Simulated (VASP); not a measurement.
Si4C5: single point with PBE

Si4C5, a slab with vacuum:

```xyz
9
Lattice="3.0920 0.0000 0.0000 0.0000 5.0738 0.0000 0.0000 0.0000 18.9687" Properties=species:S:1:pos:R:3 pbc="T T T"
Si    0.0000    5.0507    4.0000
Si    1.5460    2.5138    4.8926
Si    1.5460    5.0417    6.7629
Si    0.0000    2.3596    7.3095
C     0.0000    3.1436    4.0000
C     1.5460    0.6066    4.8926
C     1.5460    3.1713    6.7699
C     0.0000    0.6282    7.4687
C     0.5153    0.6282    8.8199
```

```yaml
Program: VASP 6.6.1
Task: single point
Functional: PBE
Potentials_or_basis: VASP PAW PBE potentials, release 64 (Si, C)
Cutoff: 520 eV
k_mesh: 9 × 5 × 1
Occupations: gaussian, width 0.05 eV
Spin: collinear spin
Starting_moments: "[0.0, 0.0, 0.0, 0.0, 0.0, 0.0, 0.0, 0.0, 2.0] μB"
```

```yaml
Largest_force: 3.612 eV/Å
Net_moment: 0.62 μB per cell
Site_moments: Si -0.04, +0.00, +0.02 (each value once); C +0.03, +0.00, +0.02, +0.01, +0.23 μB
Valence_electrons_inside_the_program's_atomic_spheres: Si 1.62, 1.63, 1.68, 1.73; C 2.38, 2.48, 2.53, 2.70, 2.21
```

Forces on the atoms (eV/Å):
```
Si  -0.102 -1.970  1.458
Si   0.027  0.757 -2.572
Si   0.496 -1.827 -3.076
Si   0.359  2.755  1.229
C    0.025  1.079  1.555
C    0.127  0.389  0.260
C   -0.014 -0.272  0.075
C    0.205 -2.168  0.994
C   -1.123  1.258  0.078
```

Levels at points of the mesh, in eV from the Fermi level:
Spin up:
```tsv
k point	band 15	band 16	band 17	band 18	band 19	band 20	band 21	band 22
(0.00, 0.00, 0.00)	-2.30	-1.11	-0.85	0.04	0.10	0.89	2.04	2.62
```
Spin down:
```csv
k point,band 14,band 15,band 16,band 17,band 18,band 19,band 20,band 21,band 22,band 23
"(0.00, 0.00, 0.00)",-2.64,-2.21,-1.05,-0.82,0.35,0.57,0.91,2.22,2.82,3.72
```

It took 7.4 min on 1 thread of Intel(R) Xeon(R) 6975P-C (Granite Rapids), on a shared host, peak memory 0.64 GiB.

Caveat: a moment this small can come from the mesh or the smearing.
